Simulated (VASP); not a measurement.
Input of a VASP 6.6.1 run:

The input POSCAR:

```
Yb
1.0
    0.0000000000      2.6096620394      2.6096620394
    2.6096620394      0.0000000000      2.6096620394
    2.6096620394      2.6096620394      0.0000000000
Yb
1
Direct
    0.0000000000      0.0000000000      0.0000000000
```

The input INCAR.step1:

```
PREC = Accurate
ENCUT = 520
ISMEAR = 1
SIGMA = 0.01
LREAL = F
LASPH = T
NELM = 100
NBANDS = 18
GGA = PE
ALGO = Normal
EDIFF = 1E-4
LWAVE = T
LCHARG = F
```

INCAR.step2

```
PREC = Accurate
ENCUT = 520
EDIFF = 1E-6
ISMEAR = 1
SIGMA = 0.01
LREAL = F
LASPH = T
NELM = 100
ALGO = Normal
ISIF = 2
LWAVE = F
LCHARG = F
METAGGA = R2SCAN
LMIXTAU = T
NBANDS = 18
ISTART = 1
```

Contents of KPOINTS:

```
regular mesh
0
Gamma
  10 10 10
```

Potentials or basis: VASP PAW PBE potentials, release 64 (Yb).

The run is started by

```console
$ cat potpaw_PBE.64/Yb/POTCAR > POTCAR
$ cp INCAR.step1 INCAR
$ mpirun -np 1 vasp_std > vasp.out
$ cp INCAR.step2 INCAR
$ mpirun -np 1 vasp_std > vasp.out
```

Q: Predict the pressure.

A: -0.6 GPa.

Caveat: the PAW data sets were made with another functional, which shifts forces and pressure a little; spin-orbit coupling is left out, which moves the levels of the heavy elements. Spin polarisation is off, so any magnetic state and its effect on volume and gap are missing.

The r2SCAN single point behind this needed 2.6 min of wall time on one MPI rank of Intel Xeon 6975P-C (Granite Rapids). The host was shared with other jobs, which can slow a run.
